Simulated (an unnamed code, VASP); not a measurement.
Ti in VASP and in the unnamed code

```
Ti
1.0
    -1.48974    1.48974    1.93667
     1.48974   -1.48974    1.93667
     1.48974    1.48974   -1.93667
Ti
1
Direct
  0.00000 0.00000 0.00000
```

Alike in both runs: task single point; functional r2SCAN; k mesh 28 × 28 × 28; occupations gaussian, width 0.15 eV; no spin polarisation.

|  | VASP | unnamed code |
| --- | --- | --- |
| version | VASP 6.6.1 | unnamed code |
| potentials or method | VASP PAW PBE potentials, release 64 (Ti_sv) | scalar-relativistic, plane waves, PAW |
| plane-wave cutoff (eV) | 520 | 500 |
| valence electrons in the cell | 12 | 12 |

|  | VASP | unnamed code | unnamed code less VASP |
| --- | --- | --- | --- |
| gap on the k mesh at the Fermi level (eV) | none | none | - |
| pressure (GPa) | 1.5 | 1.0 | -0.42 |
| traceless stress, the component that is largest in VASP (GPa) | 1.74 | 1.73 | -0.007 |

VASP's potentials were made for PBE, not for r2SCAN. A gap of «none» marks a metal or a gap that the smearing closes.

Time and hardware:

|  | VASP | unnamed code |
| --- | --- | --- |
| wall time | not given | 37 s |
| run on | 1 core | 1 thread |
| processor | virtual AMD Turin | Arm Neoverse V1 |
| launch command | `mpirun -np 1 vasp_std > vasp.out` | `dft run input.yaml --threads 1 --pin off --max-ram 2560MiB --backend cpu --events-out ev --progress --plain --runs-dir out` |

Each run was timed once on a host shared with other jobs, which can slow it. A run may also have computed things that aren't shown. The unnamed code was a development build.
